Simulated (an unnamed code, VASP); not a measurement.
**Two plane-wave programs on CuAu**

```xyz
6
Lattice="5.0136 0.0000 0.0000 -2.5068 4.3419 0.0000 0.0000 0.0000 4.0451" Properties=species:S:1:pos:R:3 pbc="T T T"
Cu    2.5068    0.0000    0.0000
Cu    1.2534    2.1710    0.0000
Cu   -1.2534    2.1710    0.0000
Au    0.0000    0.0000    0.0000
Au    0.0000    2.8946    2.0225
Au    2.5068    1.4473    2.0225
```

Alike in both runs: task relaxation of cell and atoms; functional PBE; k mesh 6 × 6 × 4; occupations gaussian, width 0.1 eV; no spin polarisation.

|  | VASP | unnamed code |
| --- | --- | --- |
| version | VASP 6.6.1 | unnamed code |
| potentials or method | VASP PAW PBE potentials, release 64 (Cu, Au), cutoff 600 eV | scalar-relativistic, plane waves, PAW |
| valence electrons in the cell | 66 | 114 |

The unnamed code gave:

```
gap on the k mesh at the Fermi level, each at its own relaxed structure (eV) : none
relaxed volume (Å³/atom)                                                     : 17.02
relaxed length of the cell vector where the two differ most in proportion (Å)              : 4.393
```

**Question.** What did VASP give for the same quantities?

**Answer.** gap on the k mesh at the Fermi level, each at its own relaxed structure (eV): none; relaxed volume (Å³/atom): 17.10; relaxed length of the cell vector where the two differ most in proportion (Å): 4.405.

A gap of «none» marks a metal or a gap that the smearing closes. VASP's potentials hold 66 valence electrons a cell and the unnamed code's 114, so a difference there can come from the potentials and not from the codes.

The k mesh is coarse, so the values compare programs but aren't converged. Neither program's run includes spin-orbit coupling. Noted on VASP's run: the volume moved by over 15 %.

Run times:

|  | VASP | unnamed code |
| --- | --- | --- |
| wall time | not given | 32 s |
| run on | 1 core | 1 thread |
| processor | Intel Xeon 8259CL | AMD EPYC 7B13 (Zen 3) |
| launch command | `mpirun -np 1 vasp_std > vasp.out` | `dft run input.yaml --threads 1 --pin off --max-ram 2560MiB --backend cpu --events-out ev --progress --plain --runs-dir out` |

Each run was timed once on a host shared with other jobs, which can slow it. The unnamed code's time covers its whole relaxation, of 5 steps. The unnamed code was a development build. These times show the scale of the cost.
